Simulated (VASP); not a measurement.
The system is Al5Ni.

```
Al Ni
1.0
     2.83308    0.00000    0.00000
    -1.41654    2.45352    0.00000
     0.00000    0.00000   13.18331
Al Ni
5 1
Direct
  0.33333 0.66667 0.68200
  0.33333 0.66667 0.31800
  0.66667 0.33333 0.85964
  0.66667 0.33333 0.14036
  0.66667 0.33333 0.50000
  0.33333 0.66667 0.00000
```

| Property | Result |
| --- | --- |
| Program | VASP 6.6.1 |
| Task | relaxation of cell and atoms |
| Functional | PBE |
| Potentials or basis | VASP PAW PBE potentials, release 64 (Al, Ni) |
| Cutoff | 600 eV |
| k mesh | 18 × 18 × 4 |
| Occupations | gaussian, width 0.1 eV |
| Spin | no spin polarisation |

At the start: pressure 0.8 GPa; volume 15.27 Å³/atom.

Problem. Where does the relaxation end?

Solution. Over 14 steps the energy falls by 130.4 meV/atom and the volume is 15.24 Å³/atom (-0.2 %); space group P-6m2 (No. 187, to 0.1 Å) before and after.

Step by step:
```
step  energy change (eV)  largest force (eV/Å)  pressure (GPa)  volume (Å³)
   1              0.0000                0.2731            0.81        91.64
   2             -0.7739                0.1031           -1.29        92.66
   3             -0.7739                0.1026           -1.28        92.66
   4             -0.7788                0.0355           -0.77        92.19
   5             -0.7806                0.0331           -0.30        91.80
   6             -0.7807                0.0452           -0.16        91.70
   7             -0.7807                0.0499           -0.13        91.67
   8             -0.7807                0.0516           -0.12        91.66
   9             -0.7811                0.0389           -0.04        91.57
  10             -0.7818                0.0429            0.15        91.30
  11             -0.7821                0.0314           -0.02        91.46
  12             -0.7821                0.0241           -0.16        91.56
  13             -0.7823                0.0117           -0.11        91.50
  14             -0.7823                0.0083           -0.07        91.47
```

Final structure:
```xyz
6
Lattice="2.8371 0.0000 0.0000 -1.4185 2.4570 0.0000 0.0000 0.0000 13.1223" Properties=species:S:1:pos:R:3 pbc="T T T"
Al    0.0000    1.6380    8.9316
Al    0.0000    1.6380    4.1907
Al    1.4185    0.8190   11.2661
Al    1.4185    0.8190    1.8562
Al    1.4185    0.8190    6.5612
Ni    0.0000    1.6380    0.0000
```

Time and hardware: the PBE cell relaxation behind this (6 atoms in its input) needed 17 min of wall time on one MPI rank of Intel Xeon 6975P-C (Granite Rapids). Launch command: `mpirun -np 1 vasp_std > vasp.out`. The host was shared with other jobs.
